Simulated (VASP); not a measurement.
# Ho3N (Pm-3n) in VASP: single point with PBE

Aim: the single point of Ho3N with PBE.

All numbers are computed with VASP 6.6.1; they aren't measurements. Logs are shortened: lines on timing, memory, paths and dates and some standing lists are left out, and cuts for length are marked.

**1. The cell of the first run**

Symmetry: Pm-3n, No. 223, cubic system. The conventional cell has a = 5.664 Å, b = 5.664 Å, c = 5.664 Å, α = 90.00°, β = 90.00°, γ = 90.00°. Ho (site symmetry -4m2) has 10 Ho at 2.83 to 3.47 Å and 4 N at 3.17 Å within 3.7 Å. N (site symmetry m-3) has 12 Ho at 3.17 Å within 4.2 Å.

The cell was generated, and may not be a known phase.

**2. Single point, PBE**

The input, INCAR:

```
SYSTEM = Ho3N
ALGO = Normal ; EDIFF = 1E-6
ENCUT = 600 ; GGA = PE
GGA_COMPAT = .False. ; ISIF = 2
ISMEAR = 0 ; LASPH = .True.
LCHARG = .False. ; LMAXMIX = 6
LREAL = .False. ; LWAVE = .False.
NBANDS = 42 ; NELM = 200
PREC = Accurate ; SIGMA = 0.2
```

The input, KPOINTS:

```
k-points
0
Gamma
  3 3 3
  0 0 0
```

The input, POSCAR:

```
Ho3N
1.0
    5.6644112598      0.0000000000      0.0000000000
    0.0000000000      5.6644112598      0.0000000000
    0.0000000000      0.0000000000      5.6644112598
Ho N
6 2
Direct
    0.5000000000      0.2500000000      0.0000000000
    0.5000000000      0.7500000000      0.0000000000
    0.2500000000      0.0000000000      0.5000000000
    0.7500000000      0.0000000000      0.5000000000
    0.0000000000      0.5000000000      0.2500000000
    0.0000000000      0.5000000000      0.7500000000
    0.5000000000      0.5000000000      0.5000000000
    0.0000000000      0.0000000000      0.0000000000
```

Potentials or basis: VASP PAW PBE potentials, release 64 (Ho_3, N), 4f in core.

Launch:

```
cat potpaw_PBE.64/Ho_3/POTCAR potpaw_PBE.64/N/POTCAR > POTCAR
mpirun -np 1 vasp_std > vasp.out
```

OUTCAR:

```text
SYSTEM = Ho3N
   EDIFF = 1E-6
   ENCUT = 600
   GGA = PE
   ISIF = 2
   ISMEAR = 0
   LASPH = .True.
   LREAL = .False.
   NELM = 200
   PREC = Accurate

 ion  position               nearest neighbor table
   1  0.500  0.250  0.000-   2 2.83   2 2.83   4 3.47   5 3.47   6 3.47   3 3.47   4 3.47   3 3.47
                             5 3.47   6 3.47
   2  0.500  0.750  0.000-   1 2.83   1 2.83   4 3.47   5 3.47   6 3.47   3 3.47   4 3.47   3 3.47
                             5 3.47   6 3.47
   3  0.250  0.000  0.500-   4 2.83   4 2.83   1 3.47   5 3.47   6 3.47   1 3.47   2 3.47   5 3.47
                             6 3.47   2 3.47
   4  0.750  0.000  0.500-   3 2.83   3 2.83   1 3.47   5 3.47   6 3.47   1 3.47   2 3.47   5 3.47
                             6 3.47   2 3.47
   5  0.000  0.500  0.250-   6 2.83   6 2.83   3 3.47   4 3.47   1 3.47   2 3.47   3 3.47   4 3.47
                             1 3.47   2 3.47
   6  0.000  0.500  0.750-   5 2.83   5 2.83   3 3.47   4 3.47   1 3.47   2 3.47   3 3.47   4 3.47
                             1 3.47   2 3.47
   7  0.500  0.500  0.500-
   8  0.000  0.000  0.000-

  LATTYP: Found a simple cubic cell.
 ALAT       =     5.6644112598

  Lattice vectors:

 A1 = (   5.6644112598,   0.0000000000,   0.0000000000)
 A2 = (   0.0000000000,   5.6644112598,   0.0000000000)
 A3 = (   0.0000000000,   0.0000000000,   5.6644112598)

Analysis of symmetry for initial positions (statically):
=====================================================================
 Subroutine PRICEL returns:
 Original cell was already a primitive cell.

 Routine SETGRP: Setting up the symmetry group for a
 simple cubic supercell.

 Subroutine GETGRP returns: Found 48 space group operations
 (whereof 24 operations were pure point group operations)
 out of a pool of 48 trial point group operations.

The static configuration has the point symmetry T_h .
 The point group associated with its full space group is O_h .

Analysis of symmetry for dynamics (positions and initial velocities):
=====================================================================
 Subroutine PRICEL returns:
 Original cell was already a primitive cell.

 Routine SETGRP: Setting up the symmetry group for a
 simple cubic supercell.

 Subroutine GETGRP returns: Found 48 space group operations
 (whereof 24 operations were pure point group operations)
 out of a pool of 48 trial point group operations.

The dynamic configuration has the point symmetry T_h .
 The point group associated with its full space group is O_h .
[... 96 lines left out ...]
   ISIF   =      2    stress and relaxation
   ISYM   =      2    0-nonsym 1-usesym 2-fastsym
   POTIM  = 0.5000    time-step for ionic-motion
   TEBEG  =    0.0;   TEEND  =   0.0 temperature during run
   PSTRESS=    0.0 pullay stress
   NELECT =      64.0000    total number of electrons
   NUPDOWN=      -1.0000    fix difference up-down
   EMIN   =  10.00;   EMAX   =-10.00  energy-range for DOS
   EFERMI =   0.00;   METHOD = LEGACY
   ISMEAR =     0;   SIGMA  =   0.20  broadening in eV -4-tet -1-fermi 0-gaus
   EFERMI_NEDOS =   21; number of points for ismear=-14 and -15
   IALGO  =     38    algorithm
   IMIX   =      4    mixing-type and parameters
     AMIX     =   0.40;   BMIX     =  1.00
     AMIX_MAG =   1.60;   BMIX_MAG =  1.00
  volume/ion in A,a.u.               =      22.72       153.31
  Fermi-wavevector in a.u.,A,eV,Ry     =   1.156059  2.184635 18.183815  1.336473
  Thomas-Fermi vector in A             =   2.292683
   LORBIT       =      0    0 simple, 1 ext, 2 COOP (PROOUT), +10 PAW based schemes
   GGA     = PE    functional components
   LHFCALC =     F    Hartree Fock is set to
   AEXX    =    0.0000 exact exchange contribution
   IVDW    =     0    specifies the selected vdW correction
   LEPSILON=     F    determine dielectric tensor
   LRPA    =     F    only Hartree local field effects (RPA)
 non-spin polarized calculation
 Gauss-broadening in eV      SIGMA  =   0.20
  energy-cutoff  :      600.00
  volume of cell :      181.75
 maximum number of plane-waves:      6078
 NGX is ok and might be reduce to    48
   NGX = 23   NGY = 23   NGZ = 23

 number of electron      64.0000007 magnetization

 Free energy of the ion-electron system (eV)
  ---------------------------------------------------
  ext. energy  EPLUGINS =         0.00000000
  ---------------------------------------------------
  free energy    TOTEN  =       -38.04335425 eV

  energy without entropy =      -37.87932491  energy(sigma->0) =      -37.96133958

 E-fermi :   3.4380     XC(G=0): -10.4358

 val. band max:        3.4200299000   @ k =   0.3333   0.3333   0.0000
 cond. band min:       3.7572440964   @ k =   0.0000   0.0000   0.0000
 fundamental gap:      0.3372141964
 Fermi energy:         3.4379712961

 k-point     1 :       0.0000    0.0000    0.0000
  band No.  band energies     occupation
      1     -21.4756      2.00000
      2     -21.4756      2.00000
      3     -21.2756      2.00000
      4     -20.6674      2.00000
      5     -20.6674      2.00000
      6     -20.6674      2.00000
[... 169 lines left out ...]
     41       5.8742      0.00000
     42       5.9403      0.00000

------------------------ aborting loop because EDIFF is reached ----------------------------------------

  FORCE on cell =-STRESS in cart. coord.  units (eV):
  Direction    XX          YY          ZZ          XY          YZ          ZX
  --------------------------------------------------------------------------------------
  -------------------------------------------------------------------------------------
  Total        0.5024884      0.5024884      0.5024884     -0.0000000      0.0000000      0.0000000
  in kB        4.4296791      4.4296791      4.4296791     -0.0000000      0.0000000      0.0000000
  external PRESSURE =       4.4296791 kB  Pullay stress =       0.0000000 kB

 VOLUME and BASIS-vectors are now :
 -----------------------------------------------------------------------------
  energy-cutoff  :      600.00
  volume of cell :      181.75
      direct lattice vectors                 reciprocal lattice vectors
     5.664411260  0.000000000  0.000000000     0.176540854  0.000000000  0.000000000
     0.000000000  5.664411260  0.000000000     0.000000000  0.176540854  0.000000000
     0.000000000  0.000000000  5.664411260     0.000000000  0.000000000  0.176540854

 POSITION                                       TOTAL-FORCE (eV/Angst)
 -----------------------------------------------------------------------------------
      2.83221      1.41610      0.00000        -0.000000     -0.000000     -0.000000
      2.83221      4.24831      0.00000        -0.000000     -0.000000      0.000000
      1.41610      0.00000      2.83221         0.000000      0.000000      0.000000
      4.24831      0.00000      2.83221        -0.000000      0.000000     -0.000000
      0.00000      2.83221      1.41610        -0.000000     -0.000000      0.000000
      0.00000      2.83221      4.24831         0.000000      0.000000      0.000000
      2.83221      2.83221      2.83221        -0.000000     -0.000000      0.000000
      0.00000      0.00000      0.00000        -0.000000     -0.000000      0.000000
 -----------------------------------------------------------------------------------
    total drift:                                0.000000     -0.000000      0.000000

  FREE ENERGIE OF THE ION-ELECTRON SYSTEM (eV)
  ---------------------------------------------------
  free  energy   TOTEN  =       -38.0433542495 eV

  energy  without entropy=      -37.8793249075  energy(sigma->0) =      -37.96133958
```

OSZICAR:

```text
N       E                     dE             d eps       ncg     rms          rms(c)
DAV:   1     0.687800882468E+03    0.68780E+03   -0.26336E+04   376   0.161E+03
DAV:   2     0.486951000412E+02   -0.63911E+03   -0.62417E+03   496   0.818E+02
DAV:   3    -0.184916659740E+02   -0.67187E+02   -0.60149E+02   504   0.213E+02
DAV:   4    -0.382382648833E+02   -0.19747E+02   -0.17913E+02   608   0.688E+01
DAV:   5    -0.397894968529E+02   -0.15512E+01   -0.14870E+01   592   0.160E+01    0.412E+01
DAV:   6    -0.397306281083E+02    0.58869E-01   -0.27265E+01   608   0.148E+01    0.324E+01
DAV:   7    -0.383647011958E+02    0.13659E+01   -0.14137E+01   608   0.110E+01    0.179E+01
DAV:   8    -0.380478151814E+02    0.31689E+00   -0.23616E+00   560   0.796E+00    0.214E+00
DAV:   9    -0.380469799846E+02    0.83520E-03   -0.53295E-01   608   0.244E+00    0.122E+00
DAV:  10    -0.380473016524E+02   -0.32167E-03   -0.85309E-02   608   0.116E+00    0.777E-01
DAV:  11    -0.380431678802E+02    0.41338E-02   -0.17627E-02   608   0.540E-01    0.363E-02
DAV:  12    -0.380434072358E+02   -0.23936E-03   -0.23657E-03   608   0.193E-01    0.903E-02
DAV:  13    -0.380433635878E+02    0.43648E-04   -0.11375E-04   464   0.463E-02    0.499E-02
DAV:  14    -0.380433541633E+02    0.94244E-05   -0.11641E-04   480   0.311E-02    0.814E-03
DAV:  15    -0.380433542495E+02   -0.86150E-07   -0.44666E-06   408   0.166E-02
   1 F= -.38043354E+02 E0= -.37961340E+02  d E =-.164029E+00
```

Run time: 36 s. Hardware: 1 thread of Intel Xeon 6975P-C (Granite Rapids), shared host; peak memory 0.32 GiB.

What came out:

```
Free energy            : -38.0434 eV
Pressure               : 0.4 GPa
Band gap on the k mesh : 0.08 eV (least direct gap 0.10 eV)
```

Caveat: the smearing spreads over this small gap; semilocal functionals underestimate gaps, and a narrow one can read as zero; spin-orbit coupling is left out, which moves the levels of the heavy elements; an odd mesh through Γ misses points on the zone boundary, where band edges can lie; the 4f electrons are frozen in the core, so they carry no moment and show no levels. Spin polarisation is off, so any magnetic state and its effect on volume and gap are missing.

The gap in the log of VASP goes by the Fermi energy; the results here count the filled bands.